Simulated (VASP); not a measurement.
# BeS in VASP: notebook

Aim: see how the results for BeS move with the level of theory and the settings. Levels: PBE, r2SCAN0. Tasks: single point.

Everything below comes from runs of VASP 6.6.1. Logs are shortened: lines on timing, memory, paths and dates and some standing lists are left out, and cuts for length are marked.

## Step 1: The cell of the first run

The structure is cubic, space group F-43m (No. 216). The conventional cell has a = 4.784 Å, b = 4.784 Å, c = 4.784 Å, α = 90.00°, β = 90.00°, γ = 90.00°. Within 2.7 Å of S (site symmetry -43m) lie 4 Be at 2.07 Å. Be (site symmetry -43m) has 4 S at 2.07 Å within 2.7 Å.

## Step 2: Single point, PBE (13.69 Å³/atom)

The input, INCAR:

```
PREC     = Accurate       # precision mode
ENCUT    = 520            # plane-wave cutoff, eV
EDIFF    = 1E-6           # SCF threshold, eV
ISMEAR   = -1             # smearing method
SIGMA    = 0.05           # smearing width, eV
LREAL    = F              # projectors in reciprocal space
LASPH    = T              # aspherical terms in the spheres
NELM     = 80             # most SCF steps
ALGO     = Normal         # electronic algorithm
ISIF     = 2              # what is computed and relaxed
LWAVE    = F              # write WAVECAR
LCHARG   = F              # write CHGCAR
GGA      = PE             # functional
NBANDS   = 11             # bands
```

The input, KPOINTS:

```
Automatic mesh
0
Gamma
  9 9 9
```

The input, POSCAR:

```
BeS
1.0
    0.0000000000      2.3922257121      2.3922257121
    2.3922257121      0.0000000000      2.3922257121
    2.3922257121      2.3922257121      0.0000000000
S Be
1 1
Direct
    0.7500000000      0.7500000000      0.7500000000
    0.0000000000      0.0000000000      0.0000000000
```

Potentials or basis: VASP PAW PBE potentials, release 64 (S, Be).

The run is started by

```
$ cat potpaw_PBE.64/S/POTCAR potpaw_PBE.64/Be/POTCAR > POTCAR
$ mpirun -np 1 vasp_std > vasp.out
```

OUTCAR:

```text
PREC = Accurate
   ENCUT = 520
   EDIFF = 1E-6
   ISMEAR = -1
   LREAL = F
   LASPH = T
   NELM = 80
   ISIF = 2
   GGA = PE

 ion  position               nearest neighbor table
   1  0.750  0.750  0.750-   2 2.07   2 2.07   2 2.07   2 2.07
   2  0.000  0.000  0.000-   1 2.07   1 2.07   1 2.07   1 2.07

  LATTYP: Found a face centered cubic cell.
 ALAT       =     4.7844514242

  Lattice vectors:

 A1 = (   0.0000000000,   2.3922257121,   2.3922257121)
 A2 = (   2.3922257121,   0.0000000000,   2.3922257121)
 A3 = (   2.3922257121,   2.3922257121,   0.0000000000)

Analysis of symmetry for initial positions (statically):
=====================================================================
 Subroutine PRICEL returns:
 Original cell was already a primitive cell.

 Routine SETGRP: Setting up the symmetry group for a
 face centered cubic supercell.

 Subroutine GETGRP returns: Found 24 space group operations
 (whereof 24 operations were pure point group operations)
 out of a pool of 48 trial point group operations.

The static configuration has the point symmetry T_d .

Analysis of symmetry for dynamics (positions and initial velocities):
=====================================================================
 Subroutine PRICEL returns:
 Original cell was already a primitive cell.

 Routine SETGRP: Setting up the symmetry group for a
 face centered cubic supercell.

 Subroutine GETGRP returns: Found 24 space group operations
 (whereof 24 operations were pure point group operations)
 out of a pool of 48 trial point group operations.

The dynamic configuration has the point symmetry T_d .

 Subroutine INISYM returns: Found 24 space group operations
 (whereof 24 operations are pure point group operations),
 and found     1 'primitive' translations

----------------------------------------------------------------------------------------

                                     Primitive cell

  volume of cell :      27.3802

  direct lattice vectors                    reciprocal lattice vectors
     0.000000000  2.392225712  2.392225712    -0.209010378  0.209010378  0.209010378
     2.392225712  0.000000000  2.392225712     0.209010378 -0.209010378  0.209010378
     2.392225712  2.392225712  0.000000000     0.209010378  0.209010378 -0.209010378
[... 87 lines left out ...]
   NSW    =      0    number of steps for IOM
   IBRION =     -1    ionic relax: 0-MD 1-quasi-New 2-CG
   NFREE  =      0    steps in history (QN), initial steepest desc. (CG)
   ISIF   =      2    stress and relaxation
   ISYM   =      2    0-nonsym 1-usesym 2-fastsym
   POTIM  = 0.5000    time-step for ionic-motion
   TEBEG  =    0.0;   TEEND  =   0.0 temperature during run
   PSTRESS=    0.0 pullay stress
   NELECT =       8.0000    total number of electrons
   NUPDOWN=      -1.0000    fix difference up-down
   EMIN   =  10.00;   EMAX   =-10.00  energy-range for DOS
   EFERMI =   0.00;   METHOD = LEGACY
   ISMEAR =    -1;   SIGMA  =   0.05  broadening in eV -4-tet -1-fermi 0-gaus
   EFERMI_NEDOS =   21; number of points for ismear=-14 and -15
   IALGO  =     38    algorithm
   IMIX   =      4    mixing-type and parameters
     AMIX     =   0.40;   BMIX     =  1.00
     AMIX_MAG =   1.60;   BMIX_MAG =  1.00
  volume/ion in A,a.u.               =      13.69        92.39
  Fermi-wavevector in a.u.,A,eV,Ry     =   1.086324  2.052855 16.056230  1.180100
  Thomas-Fermi vector in A             =   2.222458
   LORBIT       =      0    0 simple, 1 ext, 2 COOP (PROOUT), +10 PAW based schemes
   GGA     = PE    functional components
   LHFCALC =     F    Hartree Fock is set to
   AEXX    =    0.0000 exact exchange contribution
   IVDW    =     0    specifies the selected vdW correction
   LEPSILON=     F    determine dielectric tensor
   LRPA    =     F    only Hartree local field effects (RPA)
 non-spin polarized calculation
  energy-cutoff  :      520.00
  volume of cell :       27.38
 maximum number of plane-waves:       751
 NGX is ok and might be reduce to    28
   NGX = 13   NGY = 13   NGZ = 13

 number of electron       8.0000001 magnetization

 Free energy of the ion-electron system (eV)
  ---------------------------------------------------
  ext. energy  EPLUGINS =         0.00000000
  ---------------------------------------------------
  free energy    TOTEN  =        -9.98480544 eV

  energy without entropy =       -9.98480544  energy(sigma->0) =       -9.98480544

 E-fermi :   5.6492     XC(G=0):  -9.9008

 val. band max:        4.6065969329   @ k =   0.0000   0.0000   0.0000
 cond. band min:       7.7202381576   @ k =   0.4444   0.4444   0.0000
 fundamental gap:      3.1136412247
 Fermi energy:         5.6492416554

 k-point     1 :       0.0000    0.0000    0.0000
  band No.  band energies     occupation
      1      -9.3681      2.00000
      2       4.6066      2.00000
      3       4.6066      2.00000
      4       4.6066      2.00000
      5      10.2556      0.00000
      6      10.2556      0.00000
      7      10.2556      0.00000
      8      10.8445      0.00000
      9      17.4992      0.00000
     10      17.4992      0.00000
     11      19.7971      0.00000
[... 309 lines left out ...]
 k-point    24 :       0.4444    0.4444    0.0000
  band No.  band energies     occupation
      1      -7.1654      2.00000
      2      -0.4657      2.00000
      3       1.8771      2.00000
      4       1.8771      2.00000
      5       7.7202      0.00000
      6       9.5563      0.00000
      7      17.2631      0.00000
      8      17.2631      0.00000
      9      20.2796      0.00000
     10      20.9531      0.00000
     11      22.3109      0.00000

 [... further k-points ...]

------------------------ aborting loop because EDIFF is reached ----------------------------------------

  FORCE on cell =-STRESS in cart. coord.  units (eV):
  Direction    XX          YY          ZZ          XY          YZ          ZX
  --------------------------------------------------------------------------------------
  -------------------------------------------------------------------------------------
  Total        1.0082577      1.0082577      1.0082577     -0.0000000     -0.0000000      0.0000000
  in kB       58.9991416     58.9991416     58.9991416     -0.0000000     -0.0000000      0.0000000
  external PRESSURE =      58.9991416 kB  Pullay stress =       0.0000000 kB

 VOLUME and BASIS-vectors are now :
 -----------------------------------------------------------------------------
  energy-cutoff  :      520.00
  volume of cell :       27.38
      direct lattice vectors                 reciprocal lattice vectors
     0.000000000  2.392225712  2.392225712    -0.209010378  0.209010378  0.209010378
     2.392225712  0.000000000  2.392225712     0.209010378 -0.209010378  0.209010378
     2.392225712  2.392225712  0.000000000     0.209010378  0.209010378 -0.209010378

 POSITION                                       TOTAL-FORCE (eV/Angst)
 -----------------------------------------------------------------------------------
      3.58834      3.58834      3.58834         0.000000      0.000000      0.000000
      0.00000      0.00000      0.00000        -0.000000     -0.000000     -0.000000
 -----------------------------------------------------------------------------------
    total drift:                               -0.000000     -0.000000     -0.000000

  FREE ENERGIE OF THE ION-ELECTRON SYSTEM (eV)
  ---------------------------------------------------
  free  energy   TOTEN  =        -9.9848054379 eV

  energy  without entropy=       -9.9848054379  energy(sigma->0) =       -9.98480544
```

stdout:

```text
POSCAR found type information on POSCAR S Be
 POSCAR found :  2 types and       2 ions
 scaLAPACK will be used
 LDA part: xc-table for (Slater+PW92), standard interpolation
 POSCAR, INCAR and KPOINTS ok, starting setup
 FFT: planning ... GRIDC
 FFT: planning ... GRID_SOFT
 FFT: planning ... GRID
 WAVECAR not read
 entering main loop
```

Run time: 19 s. Hardware: 1 thread of Intel Xeon 8259CL, shared host; peak memory 0.15 GiB.

Results:

| Item | Value |
| --- | --- |
| Free energy | -9.9848 eV |
| Pressure | 5.9 GPa |
| Band gap on the k mesh | 3.11 eV (least direct gap 5.65 eV) |

Levels at points of the mesh, in eV from the valence-band top:
| k point | band 1 | band 2 | band 3 | band 4 | band 5 | band 6 | band 7 | band 8 |
| --- | --- | --- | --- | --- | --- | --- | --- | --- |
| (0.00, 0.00, 0.00) | -13.97 | 0.00 | 0.00 | 0.00 | 5.65 | 5.65 | 5.65 | 6.24 |

Caveat: the cell stands under pressure; an odd mesh through Γ misses points on the zone boundary, where band edges can lie.

## Step 3: Single point, PBE (atoms moved at random)

The input, INCAR:

```
ALGO = Normal
EDIFF = 1E-6
ENCUT = 520
GGA = PE
ISIF = 2
ISMEAR = -1
LASPH = True
LCHARG = True
LELF = True
LREAL = False
LVHAR = True
LWAVE = False
NBANDS = 11
NELM = 80
PREC = Accurate
SIGMA = 0.05
```

The input, KPOINTS:

```
k-points
0
Gamma
  9 9 9
```

The input, POSCAR:

```
BeS
1.0
    0.0000000000      2.4250000000      2.4250000000
    2.4250000000      0.0000000000      2.4250000000
    2.4250000000      2.4250000000      0.0000000000
S Be
1 1
Direct
    0.7546250000      0.7595160000      0.7327580000
   -0.0024890000     -0.0094740000      0.0016710000
```

Potentials or basis: VASP PAW PBE potentials, release 64 (S, Be).

The run is started by

```
$ cat potpaw_PBE.64/S/POTCAR potpaw_PBE.64/Be/POTCAR > POTCAR
$ mpirun -np 1 vasp_std > vasp.out
```

It took 3 min on 1 thread of Intel Xeon 8259CL, shared host; peak memory 0.24 GiB.

Results (log left out):

| Item | Value |
| --- | --- |
| Free energy | -9.9908 eV |
| Pressure | 1.8 GPa |
| Largest force | 0.587 eV/Å |
| Band gap on the k mesh | 2.97 eV (least direct gap 5.37 eV) |

Forces on the atoms (eV/Å):
```
S    0.053  0.242 -0.532
Be  -0.053 -0.242  0.532
```

Stress tensor (GPa, compression positive):
```
 1.88  1.61 -0.73
 1.61  1.84 -0.20
-0.73 -0.20  1.71
```

Levels at points of the mesh, in eV from the valence-band top:
```tsv
k point	band 2	band 3	band 4	band 5	band 6	band 7
(0.00, 0.00, 0.00)	-0.47	-0.21	0.00	5.37	5.43	5.56
```

Caveat: the cell differs from its parent crystal (atoms moved at random); an odd mesh through Γ misses points on the zone boundary, where band edges can lie.

## Step 4: Single point, r2SCAN0 (14.83 Å³/atom)

This run uses another cell than the first one, of 14.83 Å³/atom.

The input, POSCAR:

```
BeS
1.0
    0.0000000000      2.4569115550      2.4569115550
    2.4569115550      0.0000000000      2.4569115550
    2.4569115550      2.4569115550      0.0000000000
S Be
1 1
Direct
    0.2500000000      0.2500000000      0.2500000000
    0.0000000000      0.0000000000      0.0000000000
```

The input, INCAR.step1:

```
SYSTEM = BeS
ALGO = Normal ; EDIFF = 1E-5
ENCUT = 580 ; GGA = PE
GGA_COMPAT = .False. ; ISIF = 2
ISMEAR = 0 ; LASPH = .True.
LCHARG = .False. ; LREAL = .False.
LWAVE = .True. ; NBANDS = 11
NELM = 120 ; PREC = Accurate
SIGMA = 0.01
```

The input, INCAR.step2:

```
SYSTEM = BeS
AEXX = 0.25 ; ALGO = Normal
EDIFF = 1E-6 ; ENCUT = 580
GGA_COMPAT = .False. ; ISIF = 2
ISMEAR = 0 ; ISTART = 1
LASPH = .True. ; LCHARG = .False.
LHFCALC = .True. ; LMIXTAU = .True.
LREAL = .False. ; LWAVE = .False.
METAGGA = R2SCAN ; NBANDS = 11
NELM = 120 ; PREC = Accurate
PRECFOCK = Normal ; SIGMA = 0.01
```

The input, KPOINTS:

```
k-points
0
Gamma
  5 5 5
  0 0 0
```

Potentials or basis: VASP PAW PBE potentials, release 64 (S, Be).

The run is started by

```
$ cat potpaw_PBE.64/S/POTCAR potpaw_PBE.64/Be/POTCAR > POTCAR
$ cp INCAR.step1 INCAR
$ mpirun -np 1 vasp_std > vasp.out
$ cp INCAR.step2 INCAR
$ mpirun -np 1 vasp_std > vasp.out
```

OUTCAR:

```text
SYSTEM = BeS
   AEXX = 0.25
   EDIFF = 1E-6
   ENCUT = 580
   ISIF = 2
   ISMEAR = 0
   ISTART = 1
   LASPH = .True.
   LHFCALC = .True.
   LREAL = .False.
   METAGGA = R2SCAN
   NELM = 120
   PREC = Accurate
   PRECFOCK = Normal

 ion  position               nearest neighbor table
   1  0.250  0.250  0.250-   2 2.13   2 2.13   2 2.13   2 2.13
   2  0.000  0.000  0.000-   1 2.13   1 2.13   1 2.13   1 2.13

  LATTYP: Found a face centered cubic cell.
 ALAT       =     4.9138231100

  Lattice vectors:

 A1 = (   0.0000000000,   2.4569115550,   2.4569115550)
 A2 = (   2.4569115550,   0.0000000000,   2.4569115550)
 A3 = (   2.4569115550,   2.4569115550,   0.0000000000)

Analysis of symmetry for initial positions (statically):
=====================================================================
 Subroutine PRICEL returns:
 Original cell was already a primitive cell.

 Routine SETGRP: Setting up the symmetry group for a
 face centered cubic supercell.

 Subroutine GETGRP returns: Found 24 space group operations
 (whereof 24 operations were pure point group operations)
 out of a pool of 48 trial point group operations.

The static configuration has the point symmetry T_d .

[... 164 lines left out ...]
      3       2.6313      2.00000
      4       2.6313      2.00000
      5      10.5372      0.00000
      6      10.6306      0.00000
      7      10.6306      0.00000
      8      10.6306      0.00000
      9      17.9630      0.00000
     10      17.9630      0.00000
     11      19.9641      0.00000
[... 113 lines left out ...]
 k-point    10 :      -0.4000    0.4000    0.2000
  band No.  band energies     occupation
      1     -10.4457      2.00000
      2      -2.3035      2.00000
      3      -1.1197      2.00000
      4      -0.0734      2.00000
      5      10.8072      0.00000
      6      12.1543      0.00000
      7      13.1135      0.00000
      8      16.4624      0.00000
      9      17.3595      0.00000
     10      20.0545      0.00000
     11      22.8227      0.00000

------------------------ aborting loop because EDIFF is reached ----------------------------------------

  FORCE on cell =-STRESS in cart. coord.  units (eV):
  Direction    XX          YY          ZZ          XY          YZ          ZX
  --------------------------------------------------------------------------------------
  -------------------------------------------------------------------------------------
  Total       -0.6056275     -0.6056275     -0.6056275     -0.0000000      0.0000000     -0.0000000
  in kB      -32.7127906    -32.7127906    -32.7127906     -0.0000000      0.0000000     -0.0000000
  external PRESSURE =     -32.7127906 kB  Pullay stress =       0.0000000 kB

 VOLUME and BASIS-vectors are now :
 -----------------------------------------------------------------------------
  energy-cutoff  :      580.00
  volume of cell :       29.66
      direct lattice vectors                 reciprocal lattice vectors
     0.000000000  2.456911555  2.456911555    -0.203507529  0.203507529  0.203507529
     2.456911555  0.000000000  2.456911555     0.203507529 -0.203507529  0.203507529
     2.456911555  2.456911555  0.000000000     0.203507529  0.203507529 -0.203507529

 POSITION                                       TOTAL-FORCE (eV/Angst)
 -----------------------------------------------------------------------------------
      1.22846      1.22846      1.22846        -0.000000      0.000000      0.000000
      0.00000      0.00000      0.00000         0.000000     -0.000000     -0.000000
 -----------------------------------------------------------------------------------
    total drift:                               -0.000000     -0.000000     -0.000000

  FREE ENERGIE OF THE ION-ELECTRON SYSTEM (eV)
  ---------------------------------------------------
  free  energy   TOTEN  =       -15.5094907109 eV

  energy  without entropy=      -15.5094907109  energy(sigma->0) =      -15.50949071
```

OUTCAR.step1:

```text
SYSTEM = BeS
   EDIFF = 1E-5
   ENCUT = 580
   GGA = PE
   ISIF = 2
   ISMEAR = 0
[... 345 lines left out ...]
      1.22846      1.22846      1.22846        -0.000000     -0.000000     -0.000000
      0.00000      0.00000      0.00000         0.000000      0.000000      0.000000
 -----------------------------------------------------------------------------------
    total drift:                               -0.000000     -0.000000     -0.000000

  FREE ENERGIE OF THE ION-ELECTRON SYSTEM (eV)
  ---------------------------------------------------
  free  energy   TOTEN  =        -9.9987742244 eV

  energy  without entropy=       -9.9987742244  energy(sigma->0) =       -9.99877422
```

OSZICAR.step1:

```text
N       E                     dE             d eps       ncg     rms          rms(c)
DAV:   1     0.218986748366E+02    0.21899E+02   -0.39775E+03   220   0.679E+02
DAV:   2    -0.887682953319E+01   -0.30776E+02   -0.29777E+02   295   0.123E+02
DAV:   3    -0.101482928687E+02   -0.12715E+01   -0.12692E+01   285   0.248E+01
DAV:   4    -0.101563311729E+02   -0.80383E-02   -0.80359E-02   263   0.232E+00
DAV:   5    -0.101563946664E+02   -0.63493E-04   -0.63493E-04   279   0.196E-01    0.534E+00
DAV:   6    -0.100316378265E+02    0.12476E+00   -0.12574E-01   244   0.164E+00    0.366E+00
DAV:   7    -0.999723947474E+01    0.34398E-01   -0.10463E-01   269   0.169E+00    0.106E+00
DAV:   8    -0.999861658109E+01   -0.13771E-02   -0.68751E-03   296   0.412E-01    0.128E-01
DAV:   9    -0.999870707859E+01   -0.90498E-04   -0.47730E-04   271   0.138E-01    0.274E-02
DAV:  10    -0.999876930161E+01   -0.62223E-04   -0.91083E-05   253   0.565E-02    0.145E-02
DAV:  11    -0.999877422438E+01   -0.49228E-05   -0.16411E-05   278   0.212E-02
   1 F= -.99987742E+01 E0= -.99987742E+01  d E =-.189338E-15
```

Wall time 3.7 min (1 thread of Intel Xeon Platinum 8488C (Sapphire Rapids), shared host); peak memory 0.16 GiB.

Results:

```yaml
Free_energy: -15.5095 eV
Pressure: -3.3 GPa
Band_gap_on_the_k_mesh: 5.46 eV (least direct gap 7.91 eV)
```

Levels at points of the mesh, in eV from the valence-band top:
```csv
k point,band 2,band 3,band 4,band 5,band 6,band 7
"(0.00, 0.00, 0.00)",0.00,0.00,0.00,7.91,8.00,8.00
```

Caveat: the k points lie up to 0.44 Å⁻¹ apart; the PAW data sets were made with another functional, which shifts forces and pressure a little; an odd mesh through Γ misses points on the zone boundary, where band edges can lie.

## Step 5: The runs side by side

| level | cell | k mesh | cutoff (eV) | smearing | grid for exact exchange (PRECFOCK) | share of exact exchange | gap on the mesh (eV) | pressure (GPa) |
| --- | --- | --- | --- | --- | --- | --- | --- | --- |
| PBE | a = 3.383 Å, angles 60.0°, 2 atoms, atomic positions A | 9 × 9 × 9 | 520 | fermi-dirac 0.05 eV | - | - | 3.11 | 5.9 |
| PBE | a = 3.429 Å, angles 60.0°, 2 atoms, atomic positions B | 9 × 9 × 9 | 520 | fermi-dirac 0.05 eV | - | - | 2.97 | 1.8 |
| r2SCAN0 | a = 3.475 Å, angles 60.0°, 2 atoms, atomic positions A | 5 × 5 × 5 | 580 | gaussian 0.01 eV | Normal | 0.25 | 5.46 | -3.3 |

Alike in all rows: task single point; potentials or basis VASP PAW PBE potentials, release 64 (S, Be); no spin polarisation.

Caveats: some runs use coarse meshes; an odd mesh through Γ misses points on the zone boundary, where band edges can lie; the cell stands under pressure (at least some runs); the PAW data sets were made with another functional, which shifts forces and pressure a little (at least some runs).

Total energies depend on the potentials used, so only differences within one code and one set of settings carry meaning.
